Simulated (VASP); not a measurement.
# SrBrCl in VASP: single point with PBE

Aim: the single point of SrBrCl with PBE.

All numbers are computed with VASP 6.6.1; they aren't measurements. Logs are shortened: lines on timing, memory, paths and dates and some standing lists are left out, and cuts for length are marked.

### 1 The cell of the first run

The cell holds a slab with vacuum, 3 atoms: a = 4.494 Å, b = 4.494 Å, c = 30.888 Å, α = 90.00°, β = 90.00°, γ = 120.00°.

### 2 Single point, PBE

INCAR

```
SYSTEM = SrBrCl
ALGO = Normal ; DIPOL = 0.5 0.5 0.291
EDIFF = 1E-6 ; ENCUT = 400
GGA = PE ; GGA_COMPAT = .False.
IDIPOL = 3 ; ISIF = 2
ISMEAR = 0 ; LASPH = .True.
LCHARG = .False. ; LDIPOL = .True.
LREAL = .False. ; LWAVE = .False.
NBANDS = 19 ; NELM = 120
NELMDL = -8 ; PREC = Accurate
SIGMA = 0.01
```

KPOINTS

```
k-points
0
Gamma
  6 6 1
  0 0 0
```

POSCAR

```
SrBrCl
1.0
    4.4938013702      0.0000000000      0.0000000000
   -2.2469006851      3.8917461462      0.0000000000
    0.0000000000      0.0000000000     30.8878841560
Sr Cl Br
1 1 1
Direct
    0.0000000000      0.0000000000      0.2941384038
    0.3333333333      0.6666666667      0.3379211264
    0.6666666667      0.3333333333      0.2420696223
```

Potentials or basis: VASP PAW PBE potentials, release 64 (Sr_sv, Cl, Br).

On the command line:

```
cat potpaw_PBE.64/Sr_sv/POTCAR potpaw_PBE.64/Cl/POTCAR potpaw_PBE.64/Br/POTCAR > POTCAR
mpirun -np 1 vasp_std > vasp.out
```

OUTCAR:

```text
SYSTEM = SrBrCl
   EDIFF = 1E-6
   ENCUT = 400
   GGA = PE
   ISIF = 2
   ISMEAR = 0
   LASPH = .True.
   LREAL = .False.
   NELM = 120
   NELMDL = -8
   PREC = Accurate

 ion  position               nearest neighbor table
   1  0.000  0.000  0.294-   2 2.93   2 2.93   2 2.93   3 3.05   3 3.05   3 3.05
   2  0.333  0.667  0.338-   1 2.93   1 2.93   1 2.93
   3  0.667  0.333  0.242-   1 3.05   1 3.05   1 3.05

  LATTYP: Found a hexagonal cell.
 ALAT       =     4.4938013702
 C/A-ratio  =     6.8734422400

  Lattice vectors:

 A1 = (   4.4938013702,   0.0000000000,   0.0000000000)
 A2 = (  -2.2469006851,   3.8917461462,   0.0000000000)
 A3 = (   0.0000000000,   0.0000000000,  30.8878841560)

Analysis of symmetry for initial positions (statically):
=====================================================================
 Subroutine PRICEL returns:
 Original cell was already a primitive cell.

 Routine SETGRP: Setting up the symmetry group for a
 hexagonal supercell.

 Subroutine GETGRP returns: Found  6 space group operations
 (whereof  6 operations were pure point group operations)
 out of a pool of 24 trial point group operations.

The static configuration has the point symmetry C_3v.

Analysis of symmetry for dynamics (positions and initial velocities):
=====================================================================
 Subroutine PRICEL returns:
 Original cell was already a primitive cell.

 Routine SETGRP: Setting up the symmetry group for a
 hexagonal supercell.

 Subroutine GETGRP returns: Found  6 space group operations
 (whereof  6 operations were pure point group operations)
 out of a pool of 24 trial point group operations.

The dynamic configuration has the point symmetry C_3v.

 Subroutine INISYM returns: Found  6 space group operations
 (whereof  6 operations are pure point group operations),
 and found     1 'primitive' translations

----------------------------------------------------------------------------------------

                                     Primitive cell

  volume of cell :     540.1900

  direct lattice vectors                    reciprocal lattice vectors
     4.493801370  0.000000000  0.000000000     0.222528750  0.128477034  0.000000000
    -2.246900685  3.891746146  0.000000000     0.000000000  0.256954067  0.000000000
     0.000000000  0.000000000 30.887884156     0.000000000  0.000000000  0.032375154

  length of vectors
     4.493801370  4.493801370 30.887884156     0.256954067  0.256954067  0.032375154

  position of ions in fractional coordinates (direct lattice)
     0.000000000  0.000000000  0.294138404
     0.333333333  0.666666667  0.337921126
     0.666666667  0.333333333  0.242069622

  ion indices of the primitive-cell ions
   primitive index   ion index
                 1           1
                 2           2
                 3           3

----------------------------------------------------------------------------------------

 KPOINTS: k-points

Automatic generation of k-mesh.
 Grid dimensions read from file:
 generate k-points for:    6    6    1

 Generating k-lattice:

  Cartesian coordinates                     Fractional coordinates (reciprocal lattice)
     0.037088125  0.021412839  0.000000000     0.166666667  0.000000000  0.000000000
     0.000000000  0.042825678  0.000000000     0.000000000  0.166666667  0.000000000
     0.000000000  0.000000000  0.032375154     0.000000000  0.000000000  1.000000000

  Length of vectors
     0.042825678  0.042825678  0.032375154

  Shift w.r.t. Gamma in fractional coordinates (k-lattice)
     0.000000000  0.000000000  0.000000000

 Subroutine IBZKPT returns following result:
 ===========================================

 Found      7 irreducible k-points:

 Following reciprocal coordinates:
            Coordinates               Weight
  0.000000  0.000000  0.000000      1.000000
  0.166667 -0.000000  0.000000      6.000000
  0.333333  0.000000  0.000000      6.000000
  0.500000 -0.000000  0.000000      3.000000
  0.166667  0.166667  0.000000      6.000000
  0.333333  0.166667  0.000000     12.000000
  0.333333  0.333333  0.000000      2.000000
   k-points           NKPTS =      7   k-points in BZ     NKDIM =      7   number of bands    NBANDS=     19
   number of dos      NEDOS =    301   number of ions     NIONS =      3
   total plane-waves  NPLWV = 189000
   dimension x,y,z NGX =    30 NGY =   30 NGZ =  210
   dimension x,y,z NGXF=    60 NGYF=   60 NGZF=  420
   ions per type =               1   1   1
   NGX,Y,Z   is equivalent  to a cutoff of  11.10, 11.10, 11.30 a.u.
   NGXF,Y,Z  is equivalent  to a cutoff of  22.20, 22.20, 22.61 a.u.
 SYSTEM =  SrBrCl
   PREC   = accura    normal or accurate (medium, high low for compatibility)
   ISTART =      0    job   : 0-new  1-cont  2-samecut
   ICHARG =      2    charge: 1-file 2-atom 10-const
   ISPIN  =      1    spin polarized calculation?
   LNONCOLLINEAR =      F non collinear calculations
   LSORBIT =      F    spin-orbit coupling
   LASPH  =      T    aspherical Exc in radial PAW
   ENCUT  =  400.0 eV  29.40 Ry    5.42 a.u.   7.33  7.33 50.37*2*pi/ulx,y,z
   NELM   =    120;   NELMIN=  2; NELMDL= -8     # of ELM steps
   EDIFF  = 0.1E-05   stopping-criterion for ELM
   LREAL  =      F    real-space projection
   EDIFFG = 0.1E-04   stopping-criterion for IOM
   NSW    =      0    number of steps for IOM
   IBRION =     -1    ionic relax: 0-MD 1-quasi-New 2-CG
   NFREE  =      0    steps in history (QN), initial steepest desc. (CG)
   ISIF   =      2    stress and relaxation
   ISYM   =      2    0-nonsym 1-usesym 2-fastsym
   POTIM  = 0.5000    time-step for ionic-motion
   TEBEG  =    0.0;   TEEND  =   0.0 temperature during run
   PSTRESS=    0.0 pullay stress
   NELECT =      24.0000    total number of electrons
   NUPDOWN=      -1.0000    fix difference up-down
   EMIN   =  10.00;   EMAX   =-10.00  energy-range for DOS
   EFERMI =   0.00;   METHOD = LEGACY
   ISMEAR =     0;   SIGMA  =   0.01  broadening in eV -4-tet -1-fermi 0-gaus
   EFERMI_NEDOS =   21; number of points for ismear=-14 and -15
   IALGO  =     38    algorithm
   IMIX   =      4    mixing-type and parameters
     AMIX     =   0.40;   BMIX     =  1.00
     AMIX_MAG =   1.60;   BMIX_MAG =  1.00
  volume/ion in A,a.u.               =     180.06      1215.13
  Fermi-wavevector in a.u.,A,eV,Ry     =   0.579824  1.095709  4.574227  0.336196
  Thomas-Fermi vector in A             =   1.623686
   LORBIT       =      0    0 simple, 1 ext, 2 COOP (PROOUT), +10 PAW based schemes
   GGA     = PE    functional components
   LHFCALC =     F    Hartree Fock is set to
   AEXX    =    0.0000 exact exchange contribution
   IVDW    =     0    specifies the selected vdW correction
   LEPSILON=     F    determine dielectric tensor
   LRPA    =     F    only Hartree local field effects (RPA)
 non-spin polarized calculation
 Gauss-broadening in eV      SIGMA  =   0.01
  energy-cutoff  :      400.00
  volume of cell :      540.19
 maximum number of plane-waves:      9875
 NGX is ok and might be reduce to    30
   NGX = 15   NGY = 15   NGZ =101

 dipolmoment           0.000000      0.000000      0.000002 electrons x Angstroem

 number of electron      24.0000002 magnetization

 dipolmoment           0.000000      0.000000     -0.038537 electrons x Angstroem

 Free energy of the ion-electron system (eV)
  ---------------------------------------------------
  ext. energy  EPLUGINS =         0.00000000
  ---------------------------------------------------
  free energy    TOTEN  =       -11.95879869 eV

  energy without entropy =      -11.95879869  energy(sigma->0) =      -11.95879869

 E-fermi :  -6.3386     XC(G=0):  -1.7617

 val. band max:       -6.3931245316   @ k =   0.0000   0.0000   0.0000
 cond. band min:      -1.0379332131   @ k =   0.0000   0.0000   0.0000
 fundamental gap:      5.3551913185
 Fermi energy:        -6.3386174233

 k-point     1 :       0.0000    0.0000    0.0000
  band No.  band energies     occupation
      1     -39.1510      2.00000
      2     -21.3581      2.00000
      3     -21.1238      2.00000
      4     -21.1238      2.00000
      5     -19.0946      2.00000
      6     -18.4112      2.00000
[... 11 lines left out ...]
     18       1.0764      0.00000
     19       1.3570      0.00000

 k-point     2 :       0.1667   -0.0000    0.0000
  band No.  band energies     occupation
      1     -39.1493      2.00000
      2     -21.3295      2.00000
      3     -21.2138      2.00000
      4     -21.1321      2.00000
      5     -19.0067      2.00000
      6     -18.4305      2.00000
[... 11 lines left out ...]
     18       1.3426      0.00000
     19       1.6242      0.00000

 k-point     3 :       0.3333    0.0000    0.0000
  band No.  band energies     occupation
      1     -39.1460      2.00000
      2     -21.3960      2.00000
      3     -21.2409      2.00000
      4     -21.1487      2.00000
      5     -18.9262      2.00000
      6     -18.4006      2.00000
[... 11 lines left out ...]
     18       2.1229      0.00000
     19       2.1309      0.00000

 k-point     4 :       0.5000   -0.0000    0.0000
  band No.  band energies     occupation
      1     -39.1443      2.00000
      2     -21.4666      2.00000
      3     -21.2055      2.00000
      4     -21.1570      2.00000
      5     -18.9339      2.00000
      6     -18.3481      2.00000
[... 11 lines left out ...]
     18       2.3074      0.00000
     19       2.4210      0.00000

 k-point     5 :       0.1667    0.1667    0.0000
  band No.  band energies     occupation
      1     -39.1468      2.00000
      2     -21.3350      2.00000
      3     -21.2727      2.00000
      4     -21.1566      2.00000
      5     -18.9220      2.00000
      6     -18.4265      2.00000
[... 11 lines left out ...]
     18       1.8549      0.00000
     19       2.0603      0.00000

 k-point     6 :       0.3333    0.1667    0.0000
  band No.  band energies     occupation
      1     -39.1443      2.00000
      2     -21.4187      2.00000
      3     -21.2293      2.00000
      4     -21.1928      2.00000
      5     -18.8933      2.00000
      6     -18.3777      2.00000
[... 11 lines left out ...]
     18       2.3443      0.00000
     19       2.6601      0.00000

 k-point     7 :       0.3333    0.3333    0.0000
  band No.  band energies     occupation
      1     -39.1435      2.00000
      2     -21.3716      2.00000
      3     -21.3015      2.00000
      4     -21.2007      2.00000
      5     -18.8575      2.00000
      6     -18.3804      2.00000
[... 11 lines left out ...]
     18       2.6859      0.00000
     19       3.1375      0.00000

------------------------ aborting loop because EDIFF is reached ----------------------------------------

 vacuum level on the upper side and lower side of the slab       (xc-potential included)        -0.201         0.190

  FORCE on cell =-STRESS in cart. coord.  units (eV):
  Direction    XX          YY          ZZ          XY          YZ          ZX
  --------------------------------------------------------------------------------------
  -------------------------------------------------------------------------------------
  Total        0.3523651      0.3523651      0.1973299     -0.0000000      0.0000000      0.0000000
  in kB        1.0450977      1.0450977      0.5852708     -0.0000000      0.0000000      0.0000000
  external PRESSURE =       0.8918221 kB  Pullay stress =       0.0000000 kB

 VOLUME and BASIS-vectors are now :
 -----------------------------------------------------------------------------
  energy-cutoff  :      400.00
  volume of cell :      540.19
      direct lattice vectors                 reciprocal lattice vectors
     4.493801370  0.000000000  0.000000000     0.222528750  0.128477034  0.000000000
    -2.246900685  3.891746146  0.000000000     0.000000000  0.256954067  0.000000000
     0.000000000  0.000000000 30.887884156     0.000000000  0.000000000  0.032375154

 POSITION                                       TOTAL-FORCE (eV/Angst)
 -----------------------------------------------------------------------------------
      0.00000      0.00000      9.08531        -0.000000      0.000000      0.017223
     -0.00000      2.59450     10.43767         0.000000     -0.000000      0.070035
      2.24690      1.29725      7.47702        -0.000000     -0.000000     -0.087258
 -----------------------------------------------------------------------------------
    total drift:                                0.000000     -0.000000      0.000419

  FREE ENERGIE OF THE ION-ELECTRON SYSTEM (eV)
  ---------------------------------------------------
  free  energy   TOTEN  =       -11.9587986923 eV

  energy  without entropy=      -11.9587986923  energy(sigma->0) =      -11.95879869

 vacuum level on the upper side and lower side of the slab         1.043         1.441
```

Run time: 2.3 min. Hardware: 1 thread of Intel Xeon 8481C, shared host; peak memory 0.44 GiB.

Results:

```
Free energy            : -11.9588 eV
Largest force          : 0.087 eV/Å
Band gap on the k mesh : 5.36 eV
```

Forces on the atoms (eV/Å):
```
Sr   0.000  0.000  0.017
Cl   0.000  0.000  0.070
Br   0.000  0.000 -0.087
```

Levels at points of the mesh, in eV from the valence-band top:
| k point | band 8 | band 9 | band 10 | band 11 | band 12 | band 13 | band 14 | band 15 | band 16 | band 17 |
| --- | --- | --- | --- | --- | --- | --- | --- | --- | --- | --- |
| (0.00, 0.00, 0.00) | -1.19 | -1.19 | -0.11 | 0.00 | 0.00 | 5.36 | 6.46 | 6.46 | 6.71 | 7.15 |
| (0.50, 0.00, 0.00) | -1.08 | -1.06 | -0.51 | -0.27 | -0.17 | 5.69 | 7.17 | 7.75 | 7.93 | 8.01 |
